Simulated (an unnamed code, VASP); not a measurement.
## Pt in VASP and in the unnamed code

The input POSCAR:

```
Pt
1.0
   -1.6059243409      1.6059243409      1.5416873673
    1.6059243409     -1.6059243409      1.5416873673
    1.6059243409      1.6059243409     -1.5416873673
Pt
1
Direct
    0.0000000000      0.0000000000      0.0000000000
```

INCAR.step1

```
SYSTEM = Pt
PREC = Accurate
ENCUT = 520
ISMEAR = 0
SIGMA = 0.15
LREAL = .False.
LASPH = .True.
NELM = 60
NBANDS = 11
GGA = PE
ALGO = Normal
EDIFF = 1E-4
LWAVE = .True.
LCHARG = .False.
```

The input INCAR.step2:

```
SYSTEM = Pt
PREC = Accurate
ENCUT = 520
EDIFF = 1E-6
ISMEAR = 0
SIGMA = 0.15
LREAL = .False.
LASPH = .True.
NELM = 60
ALGO = Normal
ISIF = 2
LWAVE = .False.
LCHARG = .False.
METAGGA = R2SCAN
LMIXTAU = .True.
NBANDS = 11
ISTART = 1
```

Contents of KPOINTS:

```
regular mesh
0
Gamma
  24 24 24
  0 0 0
```

Input for the unnamed code:

```yaml
crystal:
  lattice:
    - [-1.6059243409, 1.6059243409, 1.5416873673]
    - [1.6059243409, -1.6059243409, 1.5416873673]
    - [1.6059243409, 1.6059243409, -1.5416873673]
  atoms:
    - { symbol: Pt, position: [0.0, 0.0, 0.0] }
basis:
  ecutwfc: 500
kpoints:
  mp_grid: { grid: [24, 24, 24] }
hamiltonian:
  xc: r2scan
scf:
  occupations: { method: gaussian, width: 0.15 }
output:
  forces: true
  stress: true
  eigenvalues: true
```

Alike in both runs: task single point; functional r2SCAN; k mesh 24 × 24 × 24; occupations gaussian, width 0.15 eV; no spin polarisation.

|  | VASP | unnamed code |
| --- | --- | --- |
| version | VASP 6.6.1 | unnamed code |
| potentials or method | VASP PAW PBE potentials, release 64 (Pt) | scalar-relativistic, plane waves, PAW |
| plane-wave cutoff (eV) | 520 | 500 |
| valence electrons in the cell | 10 | 18 |

|  | VASP | unnamed code | unnamed code less VASP |
| --- | --- | --- | --- |
| gap on the k mesh at the Fermi level (eV) | none | none | - |
| pressure (GPa) | -6.1 | -6.6 | -0.53 |
| traceless stress, the component that is largest in VASP (GPa) | -2.49 | -2.47 | +0.020 |

VASP's potentials were made for PBE, not for r2SCAN. A gap of «none» marks a metal or a gap that the smearing closes. The functional is the same, so the differences come from potentials, cutoffs and numerics. VASP's potentials hold 10 valence electrons a cell and the unnamed code's 18, so a difference there can come from the potentials and not from the codes.

Neither program's run includes spin-orbit coupling.

How long it took:

- unnamed code: 48 s of wall time on 1 thread of an Intel Xeon at 2.5 GHz (Skylake/Cascade Lake), started by `dft run input.yaml --threads 1 --pin off --max-ram 2560MiB --backend cpu --events-out ev --progress --plain --runs-dir out`.

Each run was timed once on a host shared with other jobs, which can slow it. A run may also have computed things that aren't shown. The unnamed code was a development build. These times show the scale of the cost.
